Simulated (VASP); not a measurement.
Here is a VASP 6.6.1 calculation.

The input INCAR:

```
ALGO = Normal
EDIFF = 1E-7
EDIFFG = -0.08
ENCUT = 500
GGA = PE
GGA_COMPAT = F
IBRION = 2
ISIF = 3
ISMEAR = 0
LASPH = T
LCHARG = F
LREAL = F
LWAVE = F
NELM = 120
NELMIN = 4
NSW = 36
PREC = Accurate
SIGMA = 0.2
```

Contents of KPOINTS:

```
k-points
0
Gamma
  4 4 5
```

Contents of POSCAR:

```
Al3B2W
1.0
    5.3163648900      0.0000000000      0.0000000000
   -2.6581824500      4.6041070500      0.0000000000
    0.0000000000      0.0000000000      3.1167288400
Al B W
3 2 1
Direct
    0.0000000000      0.5000000000      0.0000000000
    0.5000000000      0.5000000000      0.0000000000
    0.5000000000      0.0000000000      0.0000000000
    0.6666666700      0.3333333300      0.5000000000
    0.3333333300      0.6666666700      0.5000000000
    0.0000000000      0.0000000000      0.5000000000
```

Potentials or basis: VASP PAW PBE potentials, release 64 (Al, B, W_sv).

Run with:

```sh
$ cat potpaw_PBE.64/Al/POTCAR potpaw_PBE.64/B/POTCAR potpaw_PBE.64/W_sv/POTCAR > POTCAR
$ mpirun -np 1 vasp_std > vasp.out
```

Problem. Predict the space group after relaxing (to 0.1 Å).

Solution. P6/mmm (No. 191).

Problem. Estimate the band gap on the k mesh.

Solution. Zero (an odd number of electrons rules out a gap without spin polarisation).

Problem. What does it give for the relaxed cell?

Solution. a = 4.983 Å, b = 4.983 Å, c = 3.281 Å, α = 90.00°, β = 90.00°, γ = 120.00°.

Problem. Estimate the relaxed volume.

Solution. 11.76 Å³/atom.

Stress tensor (GPa, compression positive):
```
 0.11  0.00  0.00
 0.00  0.11  0.00
 0.00  0.00 -0.03
```

Caveat: the k points lie up to 0.38 Å⁻¹ apart in the final cell, too coarse for converged energies and pressures of a metal; spin-orbit coupling is left out, which moves the levels of the heavy elements.

Time and hardware: the PBE cell relaxation behind this (6 atoms in its input) needed 86 s of wall time on one MPI rank of Intel Xeon (Emerald Rapids). The host was shared with other jobs, which can slow a run.
